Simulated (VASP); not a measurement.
# KBr (P1) in VASP: a series of runs

KBr is run at these levels: PBEsol; tasks: single point.

All numbers are computed with VASP 6.6.1; they aren't measurements. Logs are shortened: lines on timing, memory, paths and dates and some standing lists are left out, and cuts for length are marked.

## (1) The cell of the first run

The typed cell holds 4 atoms: a = 4.479 Å, b = 4.494 Å, c = 6.418 Å, α = 89.86°, β = 89.70°, γ = 89.41°.

## (2) Single point, PBEsol

Input file INCAR:

```
ALGO = Normal
EDIFF = 1E-6
ENCUT = 400
GGA = PS
GGA_COMPAT = F
ISIF = 2
ISMEAR = 1
LASPH = T
LCHARG = F
LREAL = F
LWAVE = F
NBANDS = 24
NELM = 120
PREC = Accurate
SIGMA = 0.15
```

Input file KPOINTS:

```
k-points
0
Gamma
  3 3 3
```

Input file POSCAR:

```
KBr
1.0
   -3.1509790000      0.0117440000      3.1837740000
    3.1611990000      0.0054090000      3.1939940000
   -0.0063350000      6.4181390000      0.0171530000
K Br
2 2
Direct
    0.0286168610      0.0182751687      0.9721099953
    0.3970585183      0.4959334479      0.5182741353
    0.0219738835      0.0390728377      0.4852044485
    0.4926023872      0.6454897372      0.0411577910
```

Potentials or basis: VASP PAW PBE potentials, release 64 (K_sv, Br).

The run is started by

```sh
cat potpaw_PBE.64/K_sv/POTCAR potpaw_PBE.64/Br/POTCAR > POTCAR
mpirun -np 1 vasp_std > vasp.out
```

OUTCAR:

```text
EDIFF = 1E-6
   ENCUT = 400
   GGA = PS
   ISIF = 2
   ISMEAR = 1
   LASPH = T
   LREAL = F
   NELM = 120
   PREC = Accurate

 ion  position               nearest neighbor table
   1  0.029  0.018  0.972-   4 2.69   4 2.97   3 3.13   3 3.29
   2  0.397  0.496  0.518-   3 2.68   3 2.96   4 3.16
   3  0.022  0.039  0.485-   2 2.68   2 2.96   1 3.13   1 3.29
   4  0.493  0.645  0.041-   1 2.69   1 2.97   2 3.16

  Warning from LATTYP: Got some problem with cell dimensions!
  Tried to take original basis but could not verify dimensions!
  LATTYP: Found a triclinic cell.
 ALAT       =     4.4794222242
 B/A-ratio  =     1.4091525952
 C/A-ratio  =     1.4328109132
 COS(alpha) =     0.0019863230
 COS(beta)  =     0.0052156197
 COS(gamma) =     0.7022848253

  Lattice vectors:

 A1 = (   3.1509790000,  -0.0117440000,  -3.1837740000)
 A2 = (   6.3121780000,  -0.0063350000,   0.0102200000)
 A3 = (   0.0063350000,  -6.4181390000,  -0.0171530000)

Analysis of symmetry for initial positions (statically):
=====================================================================
 Subroutine PRICEL returns:
 Original cell was already a primitive cell.

 Routine SETGRP: Setting up the symmetry group for a
 triclinic supercell.

 Subroutine GETGRP returns: Found  1 space group operations
 (whereof  1 operations were pure point group operations)
 out of a pool of  2 trial point group operations.

The static configuration has the point symmetry C_1 .

Analysis of symmetry for dynamics (positions and initial velocities):
=====================================================================
 Subroutine PRICEL returns:
 Original cell was already a primitive cell.

 Routine SETGRP: Setting up the symmetry group for a
 triclinic supercell.

 Subroutine GETGRP returns: Found  1 space group operations
 (whereof  1 operations were pure point group operations)
 out of a pool of  2 trial point group operations.

The dynamic configuration has the point symmetry C_1 .

 Subroutine INISYM returns: Found  1 space group operations
 (whereof  1 operations are pure point group operations),
 and found     1 'primitive' translations

----------------------------------------------------------------------------------------

                                     Primitive cell

  volume of cell :     129.1881

  direct lattice vectors                    reciprocal lattice vectors
    -3.150979000  0.011744000  3.183774000    -0.158678780 -0.000576354  0.157050489
     3.161199000  0.005409000  3.193994000     0.158170204 -0.000262250  0.156541912
    -0.006335000  6.418139000  0.017153000     0.000157052  0.155809681 -0.000419302

  length of vectors
     4.479422224  4.493863154  6.418165048     0.223258020  0.222538204  0.155810324

  position of ions in fractional coordinates (direct lattice)
     0.028616861  0.018275169  0.972109995
     0.397058518  0.495933448  0.518274135
     0.021973884  0.039072838  0.485204448
     0.492602387  0.645489737  0.041157791

  ion indices of the primitive-cell ions
   primitive index   ion index
                 1           1
                 2           2
                 3           3
                 4           4

----------------------------------------------------------------------------------------

 KPOINTS: k-points

Automatic generation of k-mesh.
 Grid dimensions read from file:
 generate k-points for:    3    3    3

 Generating k-lattice:

  Cartesian coordinates                     Fractional coordinates (reciprocal lattice)
    -0.052892927 -0.000192118  0.052350163     0.333333333 -0.000000000  0.000000000
     0.052723401 -0.000087417  0.052180637     0.000000000  0.333333333  0.000000000
     0.000052351  0.051936560 -0.000139767     0.000000000  0.000000000  0.333333333

  Length of vectors
     0.074419340  0.074179401  0.051936775

  Shift w.r.t. Gamma in fractional coordinates (k-lattice)
     0.000000000  0.000000000  0.000000000

 Subroutine IBZKPT returns following result:
 ===========================================

 Found     14 irreducible k-points:

 Following reciprocal coordinates:
            Coordinates               Weight
  0.000000  0.000000  0.000000      1.000000
  0.333333  0.000000 -0.000000      2.000000
 -0.000000  0.333333 -0.000000      2.000000
  0.333333  0.333333  0.000000      2.000000
 -0.333333  0.333333  0.000000      2.000000
  0.000000  0.000000  0.333333      2.000000
  0.333333  0.000000  0.333333      2.000000
 -0.333333 -0.000000  0.333333      2.000000
 -0.000000  0.333333  0.333333      2.000000
  0.333333  0.333333  0.333333      2.000000
 -0.333333  0.333333  0.333333      2.000000
  0.000000 -0.333333  0.333333      2.000000
  0.333333 -0.333333  0.333333      2.000000
 -0.333333 -0.333333  0.333333      2.000000
   k-points           NKPTS =     14   k-points in BZ     NKDIM =     14   number of bands    NBANDS=     24
   number of dos      NEDOS =    301   number of ions     NIONS =      4
   total plane-waves  NPLWV =  37800
   dimension x,y,z NGX =    30 NGY =   30 NGZ =   42
   dimension x,y,z NGXF=    60 NGYF=   60 NGZF=   84
   ions per type =               2   2
   NGX,Y,Z   is equivalent  to a cutoff of  11.13, 11.10, 10.88 a.u.
   NGXF,Y,Z  is equivalent  to a cutoff of  22.27, 22.20, 21.76 a.u.
 SYSTEM =  unknown system
   PREC   = accura    normal or accurate (medium, high low for compatibility)
   ISTART =      0    job   : 0-new  1-cont  2-samecut
   ICHARG =      2    charge: 1-file 2-atom 10-const
   ISPIN  =      1    spin polarized calculation?
   LNONCOLLINEAR =      F non collinear calculations
   LSORBIT =      F    spin-orbit coupling
   LASPH  =      T    aspherical Exc in radial PAW
   ENCUT  =  400.0 eV  29.40 Ry    5.42 a.u.   7.30  7.33 10.47*2*pi/ulx,y,z
   NELM   =    120;   NELMIN=  2; NELMDL= -5     # of ELM steps
   EDIFF  = 0.1E-05   stopping-criterion for ELM
   LREAL  =      F    real-space projection
   EDIFFG = 0.1E-04   stopping-criterion for IOM
   NSW    =      0    number of steps for IOM
   IBRION =     -1    ionic relax: 0-MD 1-quasi-New 2-CG
   NFREE  =      0    steps in history (QN), initial steepest desc. (CG)
   ISIF   =      2    stress and relaxation
   ISYM   =      2    0-nonsym 1-usesym 2-fastsym
   POTIM  = 0.5000    time-step for ionic-motion
   TEBEG  =    0.0;   TEEND  =   0.0 temperature during run
   PSTRESS=    0.0 pullay stress
   NELECT =      32.0000    total number of electrons
   NUPDOWN=      -1.0000    fix difference up-down
   EMIN   =  10.00;   EMAX   =-10.00  energy-range for DOS
   EFERMI =   0.00;   METHOD = LEGACY
   ISMEAR =     1;   SIGMA  =   0.15  broadening in eV -4-tet -1-fermi 0-gaus
   EFERMI_NEDOS =   21; number of points for ismear=-14 and -15
   IALGO  =     38    algorithm
   IMIX   =      4    mixing-type and parameters
     AMIX     =   0.40;   BMIX     =  1.00
     AMIX_MAG =   1.60;   BMIX_MAG =  1.00
  volume/ion in A,a.u.               =      32.30       217.95
  Fermi-wavevector in a.u.,A,eV,Ry     =   1.028136  1.942896 14.382232  1.057064
  Thomas-Fermi vector in A             =   2.162117
   LORBIT       =      0    0 simple, 1 ext, 2 COOP (PROOUT), +10 PAW based schemes
   GGA     = PS    functional components
   LHFCALC =     F    Hartree Fock is set to
   AEXX    =    0.0000 exact exchange contribution
   IVDW    =     0    specifies the selected vdW correction
   LEPSILON=     F    determine dielectric tensor
   LRPA    =     F    only Hartree local field effects (RPA)
 non-spin polarized calculation
 Methfessel and Paxton  Order N= 1 SIGMA  =   0.15
  energy-cutoff  :      400.00
  volume of cell :      129.19
 maximum number of plane-waves:      2373
 NGX is ok and might be reduce to    30

 number of electron      31.9999997 magnetization

 Free energy of the ion-electron system (eV)
  ---------------------------------------------------
  ext. energy  EPLUGINS =         0.00000000
  ---------------------------------------------------
  free energy    TOTEN  =       -11.96225360 eV

  energy without entropy =      -11.98129666  energy(sigma->0) =      -11.96860128

 E-fermi :  -1.3366     XC(G=0):  -7.9401

 val. band max:       -1.3425701655   @ k =   0.0000   0.0000   0.0000
 cond. band min:       3.0999845510   @ k =   0.0000   0.0000   0.0000
 fundamental gap:      4.4425547165
 Fermi energy:        -1.3366092092

 k-point     1 :       0.0000    0.0000    0.0000
  band No.  band energies     occupation
      1     -28.7657      2.00000
      2     -28.7448      2.00000
      3     -13.9855      2.00000
      4     -13.8998      2.00000
      5     -12.4788      2.00000
      6     -12.3936      2.00000
[... 16 lines left out ...]
     23       7.2119      0.00000
     24       7.7290      0.00000

 k-point     2 :       0.3333    0.0000   -0.0000
  band No.  band energies     occupation
      1     -28.7600      2.00000
      2     -28.7433      2.00000
      3     -14.0991      2.00000
      4     -14.0396      2.00000
      5     -12.4632      2.00000
      6     -12.4108      2.00000
[... 16 lines left out ...]
     23       7.5738      0.00000
     24       7.8323      0.00000

 k-point     3 :      -0.0000    0.3333   -0.0000
  band No.  band energies     occupation
      1     -28.7571      2.00000
      2     -28.7464      2.00000
      3     -14.1624      2.00000
      4     -13.9869      2.00000
      5     -12.4356      2.00000
      6     -12.3875      2.00000
[... 16 lines left out ...]
     23       7.4590      0.00000
     24       7.7434      0.00000

 k-point     4 :       0.3333    0.3333    0.0000
  band No.  band energies     occupation
      1     -28.7526      2.00000
      2     -28.7443      2.00000
      3     -14.1109      2.00000
      4     -13.9902      2.00000
      5     -12.4819      2.00000
      6     -12.4198      2.00000
[... 16 lines left out ...]
     23       8.0647      0.00000
     24       8.4842      0.00000

 k-point     5 :      -0.3333    0.3333    0.0000
  band No.  band energies     occupation
      1     -28.7527      2.00000
      2     -28.7441      2.00000
      3     -14.0927      2.00000
      4     -14.0211      2.00000
      5     -12.4744      2.00000
      6     -12.4332      2.00000
[... 16 lines left out ...]
     23       8.0492      0.00000
     24       8.3983      0.00000

 k-point     6 :       0.0000    0.0000    0.3333
  band No.  band energies     occupation
      1     -28.7620      2.00000
      2     -28.7483      2.00000
      3     -14.0689      2.00000
      4     -13.9067      2.00000
      5     -12.4377      2.00000
      6     -12.3910      2.00000
[... 16 lines left out ...]
     23       7.5167      0.00000
     24       7.8523      0.00000

 k-point     7 :       0.3333    0.0000    0.3333
  band No.  band energies     occupation
      1     -28.7574      2.00000
      2     -28.7458      2.00000
      3     -14.1588      2.00000
      4     -14.0632      2.00000
      5     -12.4242      2.00000
      6     -12.3975      2.00000
[... 16 lines left out ...]
     23       7.9621      0.00000
     24       8.3189      0.00000

 k-point     8 :      -0.3333   -0.0000    0.3333
  band No.  band energies     occupation
      1     -28.7571      2.00000
      2     -28.7461      2.00000
      3     -14.1382      2.00000
      4     -14.0843      2.00000
      5     -12.4197      2.00000
      6     -12.3885      2.00000
[... 16 lines left out ...]
     23       7.9411      0.00000
     24       8.4746      0.00000

 k-point     9 :      -0.0000    0.3333    0.3333
  band No.  band energies     occupation
      1     -28.7556      2.00000
      2     -28.7477      2.00000
      3     -14.2173      2.00000
      4     -14.0154      2.00000
      5     -12.4009      2.00000
      6     -12.3926      2.00000
[... 16 lines left out ...]
     23       7.7320      0.00000
     24       8.1398      0.00000

 k-point    10 :       0.3333    0.3333    0.3333
  band No.  band energies     occupation
      1     -28.7516      2.00000
      2     -28.7452      2.00000
      3     -14.1558      2.00000
      4     -14.0270      2.00000
      5     -12.4736      2.00000
      6     -12.4229      2.00000
[... 16 lines left out ...]
     23       7.9272      0.00000
     24       8.4318      0.00000

 k-point    11 :      -0.3333    0.3333    0.3333
  band No.  band energies     occupation
      1     -28.7515      2.00000
      2     -28.7453      2.00000
      3     -14.1484      2.00000
      4     -14.0445      2.00000
      5     -12.4711      2.00000
      6     -12.4399      2.00000
[... 16 lines left out ...]
     23       8.3394      0.00000
     24       8.5033      0.00000

 k-point    12 :       0.0000   -0.3333    0.3333
  band No.  band energies     occupation
      1     -28.7549      2.00000
      2     -28.7484      2.00000
      3     -14.2097      2.00000
      4     -14.0226      2.00000
      5     -12.4084      2.00000
      6     -12.3876      2.00000
[... 16 lines left out ...]
     23       7.7014      0.00000
     24       8.4478      0.00000

 k-point    13 :       0.3333   -0.3333    0.3333
  band No.  band energies     occupation
      1     -28.7511      2.00000
      2     -28.7457      2.00000
      3     -14.1393      2.00000
      4     -14.0547      2.00000
      5     -12.4726      2.00000
      6     -12.4311      2.00000
[... 16 lines left out ...]
     23       8.0150      0.00000
     24       8.3125      0.00000

 k-point    14 :      -0.3333   -0.3333    0.3333
  band No.  band energies     occupation
      1     -28.7510      2.00000
      2     -28.7458      2.00000
      3     -14.1486      2.00000
      4     -14.0360      2.00000
      5     -12.4799      2.00000
      6     -12.4208      2.00000
[... 16 lines left out ...]
     23       7.9735      0.00000
     24       8.2989      0.00000

------------------------ aborting loop because EDIFF is reached ----------------------------------------

  FORCE on cell =-STRESS in cart. coord.  units (eV):
  Direction    XX          YY          ZZ          XY          YZ          ZX
  --------------------------------------------------------------------------------------
  -------------------------------------------------------------------------------------
  Total        5.0598885      1.0300468      5.3476941     -0.6314018      0.0295770      0.0255200
  in kB       62.7522261     12.7745366     66.3215615     -7.8305818      0.3668109      0.3164964
  external PRESSURE =      47.2827747 kB  Pullay stress =       0.0000000 kB

 VOLUME and BASIS-vectors are now :
 -----------------------------------------------------------------------------
  energy-cutoff  :      400.00
  volume of cell :      129.19
      direct lattice vectors                 reciprocal lattice vectors
    -3.150979000  0.011744000  3.183774000    -0.158678780 -0.000576354  0.157050489
     3.161199000  0.005409000  3.193994000     0.158170204 -0.000262250  0.156541912
    -0.006335000  6.418139000  0.017153000     0.000157052  0.155809681 -0.000419302

 POSITION                                       TOTAL-FORCE (eV/Angst)
 -----------------------------------------------------------------------------------
     -0.03856      6.23957      0.16615         1.546715      0.081271      0.248387
      0.31334      3.33370      2.85704        -0.386346      0.102326      1.745746
      0.05120      3.11458      0.20308         0.409280     -0.081129     -1.609066
      0.48808      0.27343      3.63073        -1.569649     -0.102469     -0.385067
 -----------------------------------------------------------------------------------
    total drift:                                0.000063     -0.000213     -0.000831

  FREE ENERGIE OF THE ION-ELECTRON SYSTEM (eV)
  ---------------------------------------------------
  free  energy   TOTEN  =       -11.9622535970 eV

  energy  without entropy=      -11.9812966567  energy(sigma->0) =      -11.96860128
```

Run time: 21 s. Hardware: 1 thread of Intel Xeon Platinum 8488C (Sapphire Rapids), shared host; peak memory 0.19 GiB.

Results:

- Free energy: -11.9623 eV
- Pressure: 4.7 GPa
- Largest force: 1.791 eV/Å
- Band gap on the k mesh: 4.44 eV

Forces in eV/Å, atoms in the order of the input:
```
K    1.547  0.081  0.248
K   -0.386  0.102  1.746
Br   0.409 -0.081 -1.609
Br  -1.570 -0.102 -0.385
```

Levels at points of the mesh, in eV from the valence-band top:
```
           k point  band 14  band 15  band 16  band 17  band 18  band 19
(0.00, 0.00, 0.00)    -0.15    -0.04     0.00     4.44     6.13     7.27
```

Caveat: the k points lie up to 0.47 Å⁻¹ apart; the PAW data sets were made with another functional, which shifts forces and pressure a little.

(Part 1 of 2 ends here.)
